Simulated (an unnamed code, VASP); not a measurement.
# One calculation of GaPH2, two programs

Contents of INCAR:

```
  ALGO = Normal
  DIPOL = 0.5 0.5 0.501
  EDIFF = 1E-6
  ENCUT = 400
  GGA = PE
  GGA_COMPAT = False
  IDIPOL = 3
  ISIF = 2
  ISMEAR = 0
  IVDW = 12
  LASPH = True
  LCHARG = False
  LDIPOL = True
  LREAL = False
  LWAVE = False
  NBANDS = 18
  NELM = 120
  NELMDL = -8
  PREC = Accurate
  SIGMA = 0.02
```

The input KPOINTS:

```
k-points
0
Gamma
  9 9 1
```

Contents of POSCAR:

```
GaPH2
1.0
    3.7230000000      0.0000000000      0.0000000000
   -1.8615000000      3.2242125783      0.0000000000
    0.0000000000      0.0000000000     32.0000000000
Ga P H
1 1 2
Direct
    0.3333333333      0.6666666667      0.5126086259
    0.6666666667      0.3333333333      0.4875160361
    0.3333333333      0.6666666667      0.5625233616
    0.6666666667      0.3333333333      0.4419296116
```

Input for the unnamed code:

```yaml
crystal:
  lattice:
    - [3.723, 0.0, 0.0]
    - [-1.8615, 3.2242125783, 0.0]
    - [0.0, 0.0, 32.0]
  atoms:
    - { symbol: Ga, position: [0.3333333333, 0.6666666667, 0.5126086259] }
    - { symbol: P, position: [0.6666666667, 0.3333333333, 0.4875160361] }
    - { symbol: H, position: [0.3333333333, 0.6666666667, 0.5625233616] }
    - { symbol: H, position: [0.6666666667, 0.3333333333, 0.4419296116] }
  periodic: [true, true, false]
basis:
  ecutwfc: 420
kpoints:
  mp_grid: { grid: [9, 9, 1] }
hamiltonian:
  xc: pbe
  dispersion: d3bj
scf:
  occupations: { method: gaussian, width: 0.02 }
output:
  forces: true
  stress: true
  eigenvalues: true
```

Alike in both runs: task single point; functional PBE; dispersion D3(BJ); k mesh 9 × 9 × 1; occupations gaussian, width 0.02 eV; no spin polarisation.

```csv
,VASP,unnamed code
version,VASP 6.6.1,unnamed code
potentials or method,"VASP PAW PBE potentials, release 64 (Ga_d, P, H), cutoff 400 eV","scalar-relativistic, plane waves, PAW"
valence electrons in the cell,20,20
```

The unnamed code gave:

```
gap on the k mesh at the Fermi level (eV) : 2.98
least direct gap on the mesh (eV)         : 2.98
rms of the force components (eV/Å)        : 0.464
```

Estimate VASP's values.

gap on the k mesh at the Fermi level (eV): 2.98; least direct gap on the mesh (eV): 2.98; rms of the force components (eV/Å): 0.474.

Atom by atom the forces differ by 0.010 eV/Å (rms over components).

Run times:

- unnamed code: 6.3 s of wall time on 1 thread of an Arm Neoverse V2, started by `dft run input.yaml --threads 1 --pin off --max-ram 3072MiB --backend cpu --events-out ev --progress --plain --runs-dir out`.

Each run was timed once on a shared host, so it is rough. A run may also have computed things that aren't shown. The unnamed code was a development build.
